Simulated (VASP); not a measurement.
Set up this calculation in VASP 6.6.1, as the native input.

| Quantity | Value |
| --- | --- |
| Task | single point |
| Functional | r2SCAN |
| Potentials or basis | VASP PAW PBE potentials, release 64 (Hg) |
| Cutoff | 550 eV |
| k mesh | 6 × 6 × 6 |
| Occupations | gaussian, width 0.1 eV |
| Spin | no spin polarisation |
| Dipole correction | no |
| Further INCAR settings | ALGO = Normal; EDIFF = 1e-06; NBANDS = 25 |

The system is Hg.

```xyz
3
Lattice="5.4667 0.0000 0.0000 -2.7333 4.7343 0.0000 0.0000 0.0000 3.1852" Properties=species:S:1:pos:R:3 pbc="T T T"
Hg    0.0000    3.1562    1.5926
Hg    2.7333    1.5781    1.5926
Hg    0.0000    0.0000    0.0000
```

The input as run:

POSCAR

```
Hg
1.0
    5.4666964342      0.0000000000      0.0000000000
   -2.7333482171      4.7342979868      0.0000000000
    0.0000000000      0.0000000000      3.1852178100
Hg
3
Direct
    0.3333333300      0.6666666700      0.5000000000
    0.6666666700      0.3333333300      0.5000000000
    0.0000000000      0.0000000000      0.0000000000
```

INCAR.step1

```
PREC = Accurate
ENCUT = 550
ISMEAR = 0
SIGMA = 0.1
LREAL = False
LASPH = True
NELM = 120
NBANDS = 25
GGA = PE
ALGO = Normal
EDIFF = 1E-5
LWAVE = True
LCHARG = False
GGA_COMPAT = False
```

INCAR.step2

```
PREC = Accurate
ENCUT = 550
EDIFF = 1E-6
ISMEAR = 0
SIGMA = 0.1
LREAL = False
LASPH = True
NELM = 120
ALGO = Normal
ISIF = 2
LWAVE = False
LCHARG = True
METAGGA = R2SCAN
LMIXTAU = True
LELF = True
LVHAR = True
NBANDS = 25
ISTART = 1
GGA_COMPAT = False
```

KPOINTS

```
Automatic mesh
0
Gamma
  6 6 6
```

Potentials or basis: VASP PAW PBE potentials, release 64 (Hg).

Run with:

```sh
$ cat potpaw_PBE.64/Hg/POTCAR > POTCAR
$ cp INCAR.step1 INCAR
$ mpirun -np 1 vasp_std > vasp.out
$ cp INCAR.step2 INCAR
$ mpirun -np 1 vasp_std > vasp.out
```

It gave:

```yaml
Pressure: -0.2 GPa
Band_gap_on_the_k_mesh: zero (bands 18 and 19 overlap by 2.84 eV)
```

Caveat: the PAW data sets were made with another functional, which shifts forces and pressure a little; spin-orbit coupling is left out, which moves the levels of the heavy elements.

It took 4.2 min on 1 thread of Intel(R) Xeon(R) Processor (Emerald Rapids), on a shared host, peak memory 0.23 GiB.
